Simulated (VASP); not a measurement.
Input of a VASP 6.6.1 run:

File INCAR:

```
SYSTEM = AlN
  PREC = Accurate
  ENCUT = 520
  EDIFF = 1E-6
  ISMEAR = 0
  SIGMA = 0.02
  LREAL = .False.
  LASPH = .True.
  NELM = 120
  ALGO = Normal
  ISIF = 2
  LWAVE = .False.
  LCHARG = .False.
  LDIPOL = .True.
  IDIPOL = 3
  DIPOL = 0.5 0.5 0.500
  GGA = PE
  NBANDS = 11
  GGA_COMPAT = .False.
  NELMDL = -8
```

Contents of KPOINTS:

```
regular mesh
0
Gamma
  9 9 1
  0 0 0
```

Contents of POSCAR:

```
AlN
1.0
    3.2330000000      0.0000000000      0.0000000000
   -1.6165000000      2.7998601304      0.0000000000
    0.0000000000      0.0000000000     28.0000000000
Al N
1 1
Direct
    0.3333333333      0.6666666667      0.5051071429
    0.6666666667      0.3333333333      0.4948928571
```

Potentials or basis: VASP PAW PBE potentials, release 64 (Al, N).

Run with:

```sh
$ cat potpaw_PBE.64/Al/POTCAR potpaw_PBE.64/N/POTCAR > POTCAR
$ mpirun -np 1 vasp_std > vasp.out
```

**Question.** Estimate the largest force.

**Answer.** 1.772 eV/Å.

**Question.** What does it give for the band gap on the k mesh?

**Answer.** 2.19 eV (least direct gap 2.82 eV).

Forces on the atoms (eV/Å):
```
Al   0.000  0.000 -1.772
N    0.000  0.000  1.772
```

Timing: the PBE single point behind this (2 atoms in its input) needed 54 s on one MPI rank of Intel Xeon 8481C. The host was shared with other jobs.
